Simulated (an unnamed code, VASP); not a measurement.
NbW2 in VASP and in the unnamed code

```
Nb W
1.0
     6.63317    0.00000    0.00000
     0.00000    6.63317    0.00000
     0.00000    0.00000    2.87307
Nb W
2 4
Direct
  0.00000 0.00000 0.00000
  0.50000 0.50000 0.50000
  0.26567 0.26567 0.00000
  0.23433 0.76567 0.50000
  0.73433 0.73433 0.00000
  0.76567 0.23433 0.50000
```

Alike in both runs: functional PBE; k mesh 4 × 4 × 6; occupations gaussian, width 0.1 eV; no spin polarisation.

The unnamed code relaxed the structure, and its values are those at the end. VASP's run is a single point on that final structure, the one shown.

```csv
,VASP,unnamed code
version,VASP 6.6.1,unnamed code
potentials or method,"VASP PAW PBE potentials, release 64 (Nb_sv, W_sv)","scalar-relativistic, plane waves, PAW"
plane-wave cutoff (eV),520,420
valence electrons in the cell,82,82
```

The unnamed code gave:

* gap on the k mesh at the Fermi level (eV): none
* pressure (GPa): 0.0
* rms of the force components (eV/Å): 0.001

**Question.** Which values does VASP return?

**Answer.** gap on the k mesh at the Fermi level (eV): none; pressure (GPa): 0.1; rms of the force components (eV/Å): 0.010.

A gap of «none» marks a metal or a gap that the smearing closes.

The k mesh is coarse, so the values compare programs but aren't converged. Neither program's run includes spin-orbit coupling.

Time and hardware:

|  | VASP | unnamed code |
| --- | --- | --- |
| wall time | not given | 70 s |
| run on | 1 core | 1 thread |
| processor | AMD EPYC 9R45 (Zen 5) | Intel Xeon 6975P-C (Granite Rapids) |
| launch command | `mpirun -np 1 vasp_std > vasp.out` | `dft run input.yaml --threads 1 --pin off --max-ram 2560MiB --backend cpu --events-out ev --progress --plain --runs-dir out` |

Each run was timed once on a host shared with other jobs, which can slow it. The unnamed code's time covers its whole relaxation, of 17 steps. The unnamed code was a development build. These times show the scale of the cost.
